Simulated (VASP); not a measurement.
# B2SbN (P-6m2) in VASP: single point with LDA

Aim: the single point of B2SbN with LDA.

Program: VASP 6.6.1. These are calculated values, not measurements. Logs are shortened: lines on timing, memory, paths and dates and some standing lists are left out, and cuts for length are marked.

**1. The cell of the first run**

Symmetry: P-6m2, No. 187, hexagonal system. The conventional cell has a = 2.864 Å, b = 2.864 Å, c = 7.620 Å, α = 90.00°, β = 90.00°, γ = 120.00°. B (site symmetry -6m2) has 3 N at 1.65 Å within 2.2 Å. Within 2.2 Å of B (site symmetry -6m2) lie 3 Sb at 1.65 Å. Sb (site symmetry -6m2) has 3 B at 1.65 Å within 2.2 Å. Within 2.2 Å of N (site symmetry -6m2) lie 3 B at 1.65 Å.

**2. Single point, LDA**

The input, INCAR:

```
  ALGO = Normal
  EDIFF = 1E-6
  ENCUT = 600
  GGA_COMPAT = False
  ISIF = 2
  ISMEAR = 0
  LASPH = True
  LCHARG = False
  LREAL = False
  LWAVE = False
  NBANDS = 16
  NELM = 120
  PREC = Accurate
  SIGMA = 0.1
```

The input, KPOINTS:

```
k-points
0
Gamma
  9 9 4
```

The input, POSCAR:

```
B2SbN
1.0
    2.8643545316      0.0000000000      0.0000000000
   -1.4321772658      2.4806037898      0.0000000000
    0.0000000000      0.0000000000      7.6198488889
B Sb N
2 1 1
Direct
    0.3333333333      0.6666666667      0.0000000000
    0.6666666667      0.3333333333      0.5000000000
    0.3333333333      0.6666666667      0.5000000000
    0.6666666667      0.3333333333      0.0000000000
```

Potentials or basis: VASP PAW LDA potentials, release 64 (B, Sb, N).

On the command line:

```
> cat potpaw_LDA.64/B/POTCAR potpaw_LDA.64/Sb/POTCAR potpaw_LDA.64/N/POTCAR > POTCAR
> mpirun -np 1 vasp_std > vasp.out
```

OUTCAR:

```text
EDIFF = 1E-6
   ENCUT = 600
   ISIF = 2
   ISMEAR = 0
   LASPH = True
   LREAL = False
   NELM = 120
   PREC = Accurate

 ion  position               nearest neighbor table
   1  0.333  0.667  0.000-   4 1.65   4 1.65   4 1.65
   2  0.667  0.333  0.500-   3 1.65   3 1.65   3 1.65
   3  0.333  0.667  0.500-   2 1.65   2 1.65   2 1.65
   4  0.667  0.333  0.000-   1 1.65   1 1.65   1 1.65

  LATTYP: Found a hexagonal cell.
 ALAT       =     2.8643545316
 C/A-ratio  =     2.6602324555

  Lattice vectors:

 A1 = (   2.8643545316,   0.0000000000,   0.0000000000)
 A2 = (  -1.4321772658,   2.4806037898,   0.0000000000)
 A3 = (   0.0000000000,   0.0000000000,   7.6198488889)

Analysis of symmetry for initial positions (statically):
=====================================================================
 Subroutine PRICEL returns:
 Original cell was already a primitive cell.

 Routine SETGRP: Setting up the symmetry group for a
 hexagonal supercell.

 Subroutine GETGRP returns: Found 12 space group operations
 (whereof 12 operations were pure point group operations)
 out of a pool of 24 trial point group operations.

The static configuration has the point symmetry D_3h.

Analysis of symmetry for dynamics (positions and initial velocities):
=====================================================================
 Subroutine PRICEL returns:
 Original cell was already a primitive cell.

 Routine SETGRP: Setting up the symmetry group for a
 hexagonal supercell.

 Subroutine GETGRP returns: Found 12 space group operations
 (whereof 12 operations were pure point group operations)
 out of a pool of 24 trial point group operations.

The dynamic configuration has the point symmetry D_3h.

 Subroutine INISYM returns: Found 12 space group operations
 (whereof 12 operations are pure point group operations),
 and found     1 'primitive' translations

----------------------------------------------------------------------------------------

                                     Primitive cell

  volume of cell :      54.1415

  direct lattice vectors                    reciprocal lattice vectors
     2.864354532  0.000000000  0.000000000     0.349118794  0.201563830  0.000000000
    -1.432177266  2.480603790  0.000000000     0.000000000  0.403127660  0.000000000
     0.000000000  0.000000000  7.619848889     0.000000000  0.000000000  0.131236198

[... 88 lines left out ...]
   LREAL  =      F    real-space projection
   EDIFFG = 0.1E-04   stopping-criterion for IOM
   NSW    =      0    number of steps for IOM
   IBRION =     -1    ionic relax: 0-MD 1-quasi-New 2-CG
   NFREE  =      0    steps in history (QN), initial steepest desc. (CG)
   ISIF   =      2    stress and relaxation
   ISYM   =      2    0-nonsym 1-usesym 2-fastsym
   POTIM  = 0.5000    time-step for ionic-motion
   TEBEG  =    0.0;   TEEND  =   0.0 temperature during run
   PSTRESS=    0.0 pullay stress
   NELECT =      16.0000    total number of electrons
   NUPDOWN=      -1.0000    fix difference up-down
   EMIN   =  10.00;   EMAX   =-10.00  energy-range for DOS
   EFERMI =   0.00;   METHOD = LEGACY
   ISMEAR =     0;   SIGMA  =   0.10  broadening in eV -4-tet -1-fermi 0-gaus
   EFERMI_NEDOS =   21; number of points for ismear=-14 and -15
   IALGO  =     38    algorithm
   IMIX   =      4    mixing-type and parameters
     AMIX     =   0.40;   BMIX     =  1.00
     AMIX_MAG =   1.60;   BMIX_MAG =  1.00
  volume/ion in A,a.u.               =      13.54        91.34
  Fermi-wavevector in a.u.,A,eV,Ry     =   1.090447  2.060646 16.178349  1.189075
  Thomas-Fermi vector in A             =   2.226672
   LORBIT       =      0    0 simple, 1 ext, 2 COOP (PROOUT), +10 PAW based schemes
   GGA     = CA    functional components
   LHFCALC =     F    Hartree Fock is set to
   AEXX    =    0.0000 exact exchange contribution
   IVDW    =     0    specifies the selected vdW correction
   LEPSILON=     F    determine dielectric tensor
   LRPA    =     F    only Hartree local field effects (RPA)
 non-spin polarized calculation
 Gauss-broadening in eV      SIGMA  =   0.10
  energy-cutoff  :      600.00
  volume of cell :       54.14
 maximum number of plane-waves:      1828
 NGX is ok and might be reduce to    24

 number of electron      16.0000000 magnetization

 Free energy of the ion-electron system (eV)
  ---------------------------------------------------
  ext. energy  EPLUGINS =         0.00000000
  ---------------------------------------------------
  free energy    TOTEN  =       -16.88560943 eV

  energy without entropy =      -16.87889348  energy(sigma->0) =      -16.88225145

 E-fermi :   6.8430     XC(G=0):  -9.9732

 val. band max:        6.8137301221   @ k =   0.4444   0.1111   0.2500
 cond. band min:       6.8469982287   @ k =   0.1111   0.0000   0.5000
 fundamental gap:      0.0332681066
 Fermi energy:         6.8430045137

 k-point     1 :       0.0000    0.0000    0.0000
  band No.  band energies     occupation
      1     -11.3946      2.00000
      2     -10.3846      2.00000
      3      -1.4212      2.00000
      4       0.7711      2.00000
      5       2.3054      2.00000
      6       2.3054      2.00000
[... 433 lines left out ...]
      3      -2.6245      2.00000
      4      -2.6102      2.00000
      5      -2.1515      2.00000
      6      -2.0404      2.00000
[... 8 lines left out ...]
     15      15.4834      0.00000
     16      15.9255      0.00000

 [... further k-points ...]

------------------------ aborting loop because EDIFF is reached ----------------------------------------

  FORCE on cell =-STRESS in cart. coord.  units (eV):
  Direction    XX          YY          ZZ          XY          YZ          ZX
  --------------------------------------------------------------------------------------
  -------------------------------------------------------------------------------------
  Total       40.5449389     40.5449389     -0.4661956      0.0000000      0.0000000      0.0000000
  in kB     1199.8216651   1199.8216651    -13.7958434      0.0000000      0.0000000      0.0000000
  external PRESSURE =     795.2824956 kB  Pullay stress =       0.0000000 kB

 VOLUME and BASIS-vectors are now :
 -----------------------------------------------------------------------------
  energy-cutoff  :      600.00
  volume of cell :       54.14
      direct lattice vectors                 reciprocal lattice vectors
     2.864354532  0.000000000  0.000000000     0.349118794  0.201563830  0.000000000
    -1.432177266  2.480603790  0.000000000     0.000000000  0.403127660  0.000000000
     0.000000000  0.000000000  7.619848889     0.000000000  0.000000000  0.131236198

 POSITION                                       TOTAL-FORCE (eV/Angst)
 -----------------------------------------------------------------------------------
     -0.00000      1.65374      0.00000        -0.000000     -0.000000      0.000000
      1.43218      0.82687      3.80992         0.000000     -0.000000      0.000000
     -0.00000      1.65374      3.80992         0.000000     -0.000000      0.000000
      1.43218      0.82687      0.00000        -0.000000      0.000000      0.000000
 -----------------------------------------------------------------------------------
    total drift:                               -0.000000      0.000000      0.000000

  FREE ENERGIE OF THE ION-ELECTRON SYSTEM (eV)
  ---------------------------------------------------
  free  energy   TOTEN  =       -16.8856094261 eV

  energy  without entropy=      -16.8788934804  energy(sigma->0) =      -16.88225145
```

OSZICAR:

```text
N       E                     dE             d eps       ncg     rms          rms(c)
DAV:   1     0.868219645752E+02    0.86822E+02   -0.72205E+03  1152   0.973E+02
DAV:   2    -0.180036812000E+02   -0.10483E+03   -0.94110E+02  1640   0.190E+02
DAV:   3    -0.240367864287E+02   -0.60331E+01   -0.59798E+01  1512   0.512E+01
DAV:   4    -0.240994954207E+02   -0.62709E-01   -0.62674E-01  1504   0.594E+00
DAV:   5    -0.241005740336E+02   -0.10786E-02   -0.10784E-02  1456   0.764E-01    0.157E+01
DAV:   6    -0.174969520299E+02    0.66036E+01   -0.88821E+00  1416   0.204E+01    0.759E+00
DAV:   7    -0.169508169329E+02    0.54614E+00   -0.27067E+00  1512   0.956E+00    0.236E+00
DAV:   8    -0.169020604754E+02    0.48756E-01   -0.21592E-01  1384   0.276E+00    0.139E+00
DAV:   9    -0.168869769215E+02    0.15084E-01   -0.49638E-02  1488   0.127E+00    0.494E-01
DAV:  10    -0.168867106388E+02    0.26628E-03   -0.63801E-03  1440   0.556E-01    0.187E-01
DAV:  11    -0.168860781416E+02    0.63250E-03   -0.11411E-03  1416   0.185E-01    0.124E-01
DAV:  12    -0.168856209458E+02    0.45720E-03   -0.94081E-04  1456   0.200E-01    0.285E-02
DAV:  13    -0.168856118403E+02    0.91055E-05   -0.12693E-04  1384   0.711E-02    0.111E-02
DAV:  14    -0.168856093210E+02    0.25193E-05   -0.10864E-05  1584   0.188E-02    0.375E-03
DAV:  15    -0.168856094261E+02   -0.10503E-06   -0.16146E-06  1120   0.645E-03
   1 F= -.16885609E+02 E0= -.16882251E+02  d E =-.671595E-02
```

Run time: 36 s. Hardware: 1 thread of Intel Xeon 8481C, shared host; peak memory 0.18 GiB.

Results:

| Item | Value |
| --- | --- |
| Free energy | -16.8856 eV |
| Pressure | 79.5 GPa |
| Band gap on the k mesh | zero (bands 8 and 9 overlap by 1.56 eV) |

Stress tensor (GPa, compression positive):
```
119.98   0.00   0.00
  0.00 119.98   0.00
  0.00   0.00  -1.38
```

Caveat: the stress differs along the axes, from -1 to 120 GPa; spin-orbit coupling is left out, which moves the levels of the heavy elements.

The gap in the log of VASP goes by the Fermi energy; the results here count the filled bands.